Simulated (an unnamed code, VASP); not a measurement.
## Pd: VASP beside the unnamed code

```
Pd
1.0
     0.00000    1.92028    1.92028
     1.92028    0.00000    1.92028
     1.92028    1.92028    0.00000
Pd
1
Direct
  0.00000 0.00000 0.00000
```

Alike in both runs: task single point; functional LDA; k mesh 9 × 9 × 9; occupations fermi-dirac, width 0.05 eV; collinear spin.

|  | VASP | unnamed code |
| --- | --- | --- |
| version | VASP 6.6.1 | unnamed code |
| potentials or method | VASP PAW LDA potentials, release 64 (Pd), cutoff 520 eV | plane waves (420 eV) with PAW, scalar-relativistic |
| valence electrons in the cell | 10 | 18 |

|  | VASP | unnamed code | unnamed code less VASP |
| --- | --- | --- | --- |
| pressure (GPa) | -0.2 | -0.5 | -0.26 |
| net moment per atom (μB) | 0.00 | 0.00 | 0.000 |

LDA's correlation is that of Perdew and Zunger in VASP and of Perdew and Wang (1992) in the unnamed code. VASP's potentials hold 10 valence electrons a cell and the unnamed code's 18, so a difference there can come from the potentials and not from the codes. The unnamed code's warnings: seeded moment not kept.

Run times:

- unnamed code: 1.2 s of wall time on 2 threads of an Arm Neoverse V1, started by `dft run input.yaml --threads 2 --pin off --max-ram 5120MiB --backend cpu --events-out ev --progress --plain --runs-dir out`.

Each time is that of a single run on a shared host, so it is rough. A time includes anything else that the run computed. The unnamed code was a development build. These times show the scale of the cost.
